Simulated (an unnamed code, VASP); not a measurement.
**MgO: VASP beside the unnamed code**

Contents of INCAR:

```
PREC     = Accurate       # precision mode
ENCUT    = 520            # plane-wave cutoff, eV
EDIFF    = 1E-7           # SCF threshold, eV
ISMEAR   = 0              # smearing method
SIGMA    = 0.05           # smearing width, eV
LREAL    = F              # projectors in reciprocal space
LASPH    = T              # aspherical terms in the spheres
NELM     = 80             # most SCF steps
ALGO     = Normal         # electronic algorithm
ISIF     = 2              # what is computed and relaxed
LWAVE    = F              # write WAVECAR
LCHARG   = F              # write CHGCAR
GGA      = PS             # functional
NBANDS   = 36             # bands
```

The input KPOINTS:

```
Automatic mesh
0
Gamma
  9 9 2
```

Contents of POSCAR:

```
MgO
1.0
    2.1075959645     -2.1075959645      0.0000000000
    2.1075959645      0.0000000000     -2.1075959645
    8.2860462907      8.2860462907      8.2860462907
Mg O
6 6
Direct
    1.0000000000      0.0000000000      0.3815322575
    0.3333333333      0.3333333333      0.2119623653
    0.6666666667      0.6666666667      0.5511021497
    1.0000000000      1.0000000000      0.8902419341
    0.3333333333      0.3333333333      0.7206720419
    0.6666666667      0.6666666667      0.0423924731
    0.6666666667      0.6666666667      0.2967473114
    0.0000000000      0.0000000000      0.1271774192
    0.3333333333      0.3333333333      0.4663172036
    0.6666666667      0.6666666667      0.8054569880
    1.0000000000      1.0000000000      0.6358870958
    0.3333333333      0.3333333333      0.9750268802
```

Input for the unnamed code:

```yaml
crystal:
  lattice:
    - [2.1075959645, -2.1075959645, 0.0]
    - [2.1075959645, 0.0, -2.1075959645]
    - [8.2860462907, 8.2860462907, 8.2860462907]
  atoms:
    - { symbol: Mg, position: [1.0, 0.0, 0.3815322575] }
    - { symbol: Mg, position: [0.3333333333, 0.3333333333, 0.2119623653] }
    - { symbol: Mg, position: [0.6666666667, 0.6666666667, 0.5511021497] }
    - { symbol: Mg, position: [1.0, 1.0, 0.8902419341] }
    - { symbol: Mg, position: [0.3333333333, 0.3333333333, 0.7206720419] }
    - { symbol: Mg, position: [0.6666666667, 0.6666666667, 0.0423924731] }
    - { symbol: O, position: [0.6666666667, 0.6666666667, 0.2967473114] }
    - { symbol: O, position: [0.0, 0.0, 0.1271774192] }
    - { symbol: O, position: [0.3333333333, 0.3333333333, 0.4663172036] }
    - { symbol: O, position: [0.6666666667, 0.6666666667, 0.805456988] }
    - { symbol: O, position: [1.0, 1.0, 0.6358870958] }
    - { symbol: O, position: [0.3333333333, 0.3333333333, 0.9750268802] }
basis:
  ecutwfc: 520.0
kpoints:
  mp_grid: { grid: [9, 9, 2] }
hamiltonian:
  xc: pbesol
  pseudopotentials: { kind: paw, paw: { folder: soft_1 } }
scf:
  occupations: { method: gaussian, width: 0.05 }
output:
  forces: true
  stress: true
  eigenvalues: true
  write_density: true
  write_potential: true
  elf: true
  volumetric_format: npy
```

Alike in both runs: task single point; functional PBEsol; k mesh 9 × 9 × 2; occupations gaussian, width 0.05 eV; no spin polarisation.

|  | VASP | unnamed code |
| --- | --- | --- |
| version | VASP 6.6.1 | unnamed code |
| potentials or method | VASP PAW PBE potentials, release 64 (Mg, O) | scalar-relativistic, plane waves, PAW |
| plane-wave cutoff (eV) | 520 | 520 |
| valence electrons in the cell | 48 | 96 |

|  | VASP | unnamed code | unnamed code less VASP |
| --- | --- | --- | --- |
| gap on the k mesh at the Fermi level (eV) | 4.13 | 4.15 | +0.024 |
| least direct gap on the mesh (eV) | 4.13 | 4.15 | +0.024 |
| pressure (GPa) | 2.9 | 3.5 | +0.56 |
| traceless stress, the component that is largest in VASP (GPa) | 1.26 | 1.26 | -0.006 |
| rms of the force components (eV/Å) | 0.648 | 0.637 | -0.0104 |

VASP's potentials were made for PBE, not for PBEsol, and the unnamed code warns of the same on its side. Atom by atom the forces differ by 0.011 eV/Å (rms over components). VASP's potentials hold 48 valence electrons a cell and the unnamed code's 96, so a difference there can come from the potentials and not from the codes.

Run times:

- unnamed code: 25 s of wall time on 2 threads of an Arm Neoverse N1, started by `dft run input.yaml --threads 2 --pin off --max-ram 4096MiB --backend cpu --events-out ev --progress --plain --runs-dir out`.

Each time is that of a single run on a shared host, so it is rough. A run may also have computed things that aren't shown. The unnamed code was a development build.
